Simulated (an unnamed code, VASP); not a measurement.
# One calculation of Si3Sn, two programs

Contents of POSCAR:

```
Si3Sn
1.0
    4.7573966594      0.0000000000      0.0000000000
   -2.3786983297      4.1200263630      0.0000000000
    0.0000000000      0.0000000000      8.3112894342
Si Sn
6 2
Direct
    0.0000000000      0.0000000000      0.2500000000
    0.0000000000      0.0000000000      0.7500000000
    0.3333333333      0.6666666667      0.5833000000
    0.6666666667      0.3333333333      0.0833000000
    0.3333333333      0.6666666667      0.9167000000
    0.6666666667      0.3333333333      0.4167000000
    0.3333333333      0.6666666667      0.2500000000
    0.6666666667      0.3333333333      0.7500000000
```

File INCAR.step1:

```
  ALGO = Normal
  EDIFF = 1E-5
  ENCUT = 550
  GGA = PE
  GGA_COMPAT = F
  ISMEAR = 0
  LASPH = T
  LCHARG = F
  LREAL = F
  LWAVE = T
  NBANDS = 36
  NELM = 120
  PREC = Accurate
  SIGMA = 0.1
```

The input INCAR.step2:

```
  ALGO = Normal
  EDIFF = 1E-6
  ENCUT = 550
  GGA_COMPAT = F
  ISIF = 2
  ISMEAR = 0
  ISTART = 1
  LASPH = T
  LCHARG = F
  LMIXTAU = T
  LREAL = F
  LWAVE = F
  METAGGA = R2SCAN
  NBANDS = 36
  NELM = 120
  PREC = Accurate
  SIGMA = 0.1
```

File KPOINTS:

```
k-points
0
Gamma
  6 6 2
```

Input for the unnamed code:

```yaml
crystal:
  lattice:
    - [4.7573966594, 0.0, 0.0]
    - [-2.3786983297, 4.120026363, 0.0]
    - [0.0, 0.0, 8.3112894342]
  atoms:
    - { symbol: Si, position: [0.0, 0.0, 0.25] }
    - { symbol: Si, position: [0.0, 0.0, 0.75] }
    - { symbol: Si, position: [0.3333333333, 0.6666666667, 0.5833] }
    - { symbol: Si, position: [0.6666666667, 0.3333333333, 0.0833] }
    - { symbol: Si, position: [0.3333333333, 0.6666666667, 0.9167] }
    - { symbol: Si, position: [0.6666666667, 0.3333333333, 0.4167] }
    - { symbol: Sn, position: [0.3333333333, 0.6666666667, 0.25] }
    - { symbol: Sn, position: [0.6666666667, 0.3333333333, 0.75] }
basis:
  ecutwfc: 500
kpoints:
  mp_grid: { grid: [6, 6, 2] }
hamiltonian:
  xc: r2scan
scf:
  occupations: { method: gaussian, width: 0.1 }
  lower_state_search: "off"
output:
  forces: true
  stress: true
  eigenvalues: true
```

Alike in both runs: task single point; functional r2SCAN; k mesh 6 × 6 × 2; occupations gaussian, width 0.1 eV; no spin polarisation.

|  | VASP | unnamed code |
| --- | --- | --- |
| version | VASP 6.6.1 | unnamed code |
| potentials or method | VASP PAW PBE potentials, release 64 (Si, Sn_d), cutoff 550 eV | scalar-relativistic, plane waves, PAW |
| valence electrons in the cell | 52 | 52 |

The unnamed code gave:

```
gap on the k mesh at the Fermi level (eV)                     : none
pressure (GPa)                                                : -1.4
traceless stress, the component that is largest in VASP (GPa) : 3.03
rms of the force components (eV/Å)                            : 0.149
```

Problem. What did VASP give for the same quantities?

Solution. gap on the k mesh at the Fermi level (eV): none; pressure (GPa): -1.4; traceless stress, the component that is largest in VASP (GPa): 3.01; rms of the force components (eV/Å): 0.147.

VASP's potentials were made for PBE, not for r2SCAN. Atom by atom the forces differ by 0.002 eV/Å (rms over components). A gap of «none» marks a metal or a gap that the smearing closes.

The k mesh is coarse, so the values compare programs but aren't converged.

Time and hardware:

|  | unnamed code | VASP |
| --- | --- | --- |
| wall time | 12 s | not given |
| run on | 1 thread | 1 core |
| processor | Arm Neoverse V2 | AMD EPYC 9R45 (Zen 5) |
| launch command | `dft run input.yaml --threads 1 --pin off --max-ram 2560MiB --backend cpu --events-out ev --progress --plain --runs-dir out` | `mpirun -np 1 vasp_std > vasp.out` |

Each run was timed once on a shared host, so it is rough. A time includes anything else that the run computed. The unnamed code was a development build.
